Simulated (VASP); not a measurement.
Here is a VASP 6.6.1 calculation.

File POSCAR:

```
Al
1.0
    0.0000000000      3.0230587045      3.0230587045
    3.0230587045      0.0000000000      3.0230587045
    3.0230587045      3.0230587045      0.0000000000
Al
2
Direct
    0.0000000000      0.0000000000      0.0000000000
    0.2500000000      0.2500000000      0.2500000000
```

INCAR.step1

```
PREC = Accurate
ENCUT = 440
ISMEAR = -1
SIGMA = 0.08
LREAL = F
LASPH = T
NELM = 120
NBANDS = 10
GGA = PE
ALGO = Normal
EDIFF = 1E-5
LWAVE = T
LCHARG = F
GGA_COMPAT = F
```

The input INCAR.step2:

```
PREC = Accurate
ENCUT = 440
EDIFF = 1E-8
ISMEAR = -1
SIGMA = 0.08
LREAL = F
LASPH = T
NELM = 120
ALGO = Normal
ISIF = 2
LWAVE = F
LCHARG = F
METAGGA = R2SCAN
LMIXTAU = T
LEFG = T
NBANDS = 10
ISTART = 1
GGA_COMPAT = F
```

KPOINTS

```
Automatic mesh
0
Gamma
  9 9 9
```

Potentials or basis: VASP PAW PBE potentials, release 64 (Al).

The run is started by

```sh
$ cat potpaw_PBE.64/Al/POTCAR > POTCAR
$ cp INCAR.step1 INCAR
$ mpirun -np 1 vasp_std > vasp.out
$ cp INCAR.step2 INCAR
$ mpirun -np 1 vasp_std > vasp.out
```

Estimate the band gap on the k mesh.

zero (bands 3 and 4 overlap by 3.27 eV).

What does it give for the pressure?

-0.5 GPa.

Caveat: the PAW data sets were made with another functional, which shifts forces and pressure a little.

Run time: the VASP run behind this (2 atoms in its input) took 78 s of wall time on one MPI rank of Intel Xeon (Emerald Rapids). The host was shared with other jobs.
